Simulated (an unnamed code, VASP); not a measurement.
# Two plane-wave programs on Mg2OsS6

```xyz
9
Lattice="7.3891 0.0000 0.0000 -3.6945 6.3991 0.0000 0.0000 0.0000 3.2713" Properties=species:S:1:pos:R:3 pbc="T T T"
Mg    0.0000    4.2661    0.0000
Mg    3.6945    2.1330    0.0000
Os    0.0000    0.0000    1.6357
S     1.7396    0.0000    0.0000
S     2.8248    4.8926    0.0000
S    -0.8698    1.5065    0.0000
S     3.8824    0.0000    1.6357
S     1.7533    3.0368    1.6357
S    -1.9412    3.3623    1.6357
```

Alike in both runs: functional PBE; k mesh 3 × 3 × 6; occupations gaussian, width 0.1 eV; no spin polarisation.

The unnamed code relaxed the structure, and its values are those at the end. VASP's run is a single point on that final structure, the one shown.

|  | VASP | unnamed code |
| --- | --- | --- |
| version | VASP 6.6.1 | unnamed code |
| potentials or method | VASP PAW PBE potentials, release 64 (Mg, Os, S) | scalar-relativistic, plane waves, PAW |
| plane-wave cutoff (eV) | 520 | 420 |
| valence electrons in the cell | 48 | 72 |

```csv
,VASP,unnamed code,unnamed code less VASP
gap on the k mesh at the Fermi level (eV),none,none,-
pressure (GPa),0.1,0.2,+0.08
rms of the force components (eV/Å),0.017,0.000,-0.0171
```

A gap of «none» marks a metal or a gap that the smearing closes. VASP's potentials hold 48 valence electrons a cell and the unnamed code's 72, so a difference there can come from the potentials and not from the codes.

Neither program's run includes spin-orbit coupling.

Cost of the runs:

- unnamed code: 30 s of wall time on 1 thread of an AMD EPYC 9R45 (Zen 5), started by `dft run input.yaml --threads 1 --pin off --max-ram 2560MiB --backend cpu --events-out ev --progress --plain --runs-dir out`.

Each run was timed once on a host shared with other jobs, which can slow it. The unnamed code's time covers its whole relaxation, of 17 steps. The unnamed code was a development build.
